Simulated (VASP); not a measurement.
Input of a VASP 6.6.1 run:

File INCAR:

```
PREC = Accurate
ENCUT = 600
EDIFF = 1E-6
ISMEAR = 0
SIGMA = 0.02
LREAL = False
LASPH = True
NELM = 120
ALGO = Normal
ISIF = 2
LWAVE = False
LCHARG = False
GGA = PS
NBANDS = 16
GGA_COMPAT = False
```

KPOINTS

```
Automatic mesh
0
Gamma
  6 6 4
```

The input POSCAR:

```
MgS
1.0
    3.9962471138      0.0000000000      0.0000000000
    0.0000000000      3.9962471138      0.0000000000
    0.0000000000      0.0000000000      5.6515469315
Mg S
2 2
Direct
    0.0000000000      0.0000000000      0.0000000000
    0.5000000000      0.5000000000      0.5000000000
    0.0000000000      0.5000000000      0.2500000000
    0.5000000000      1.0000000000      0.7500000000
```

Potentials or basis: VASP PAW PBE potentials, release 64 (Mg, S).

Launch:

```console
$ cat potpaw_PBE.64/Mg/POTCAR potpaw_PBE.64/S/POTCAR > POTCAR
$ mpirun -np 1 vasp_std > vasp.out
```

Q: Predict the pressure.

A: -0.1 GPa.

Q: What does it give for the band gap on the k mesh?

A: 3.32 eV.

Caveat: the PAW data sets were made with another functional, which shifts forces and pressure a little. A k mesh can miss the band edges.

Run time: the PBEsol single point behind this (4 atoms in its input) took 28 s on one MPI rank of Intel Xeon 8481C. The host was shared with other jobs, which can slow a run.
